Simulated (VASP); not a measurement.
Here is a VASP 6.6.1 calculation.

The input POSCAR:

```
Cu
1.0
    2.5340966698      0.0000000000      0.0000000000
   -1.2670483349      2.1945920917      0.0000000000
    0.0000000000      0.0000000000      4.1125710000
Cu
2
Direct
    0.6666666667      0.3333333333      0.7500000000
    0.3333333333      0.6666666667      0.2500000000
```

File INCAR.step1:

```
PREC     = Accurate       # precision mode
ENCUT    = 520            # plane-wave cutoff, eV
EDIFF    = 1E-5           # SCF threshold, eV
ISMEAR   = -1             # smearing method
SIGMA    = 0.05           # smearing width, eV
LREAL    = F              # projectors in reciprocal space
LASPH    = T              # aspherical terms in the spheres
NELM     = 120            # most SCF steps
ALGO     = Normal         # electronic algorithm
ISIF     = 2              # what is computed and relaxed
LWAVE    = T              # write WAVECAR
LCHARG   = F              # write CHGCAR
GGA      = PE             # functional
NBANDS   = 18             # bands
GGA_COMPAT= F            
KPAR     = 8
```

Contents of INCAR.step2:

```
PREC     = Accurate       # precision mode
ENCUT    = 520            # plane-wave cutoff, eV
EDIFF    = 1E-6           # SCF threshold, eV
ISMEAR   = -1             # smearing method
SIGMA    = 0.05           # smearing width, eV
LREAL    = F              # projectors in reciprocal space
LASPH    = T              # aspherical terms in the spheres
NELM     = 120            # most SCF steps
ALGO     = Normal         # electronic algorithm
ISIF     = 2              # what is computed and relaxed
LWAVE    = F              # write WAVECAR
LCHARG   = F              # write CHGCAR
METAGGA  = R2SCAN         # meta-GGA
LHFCALC  = T              # exact exchange
AEXX     = 0.25           # exact-exchange fraction
LMIXTAU  = T            
PRECFOCK = Normal       
ISTART   = 1            
NBANDS   = 18             # bands
GGA_COMPAT= F            
KPAR     = 8
```

The input KPOINTS:

```
regular mesh
0
Gamma
  7 7 4
```

Potentials or basis: VASP PAW PBE potentials, release 64 (Cu).

The run is started by

```sh
$ cat potpaw_PBE.64/Cu/POTCAR > POTCAR
$ cp INCAR.step1 INCAR
$ mpirun -np 8 vasp_std > vasp.out
$ cp INCAR.step2 INCAR
$ mpirun -np 8 vasp_std > vasp.out
```

(1) What does it give for the band gap on the k mesh?

(2) What does it give for the pressure?

Results:

(1) zero (bands 11 and 12 overlap by 7.12 eV).

(2) 2.6 GPa.

Caveat: the k points lie up to 0.41 Å⁻¹ apart, too coarse for converged energies and pressures of a metal; the PAW data sets were made with another functional, which shifts forces and pressure a little.

Timing: the r2SCAN0 single point behind this (2 atoms in its input) needed 14 min (wall time) on 8 MPI ranks of Intel Xeon Platinum 8488C (Sapphire Rapids). The host was shared with other jobs.
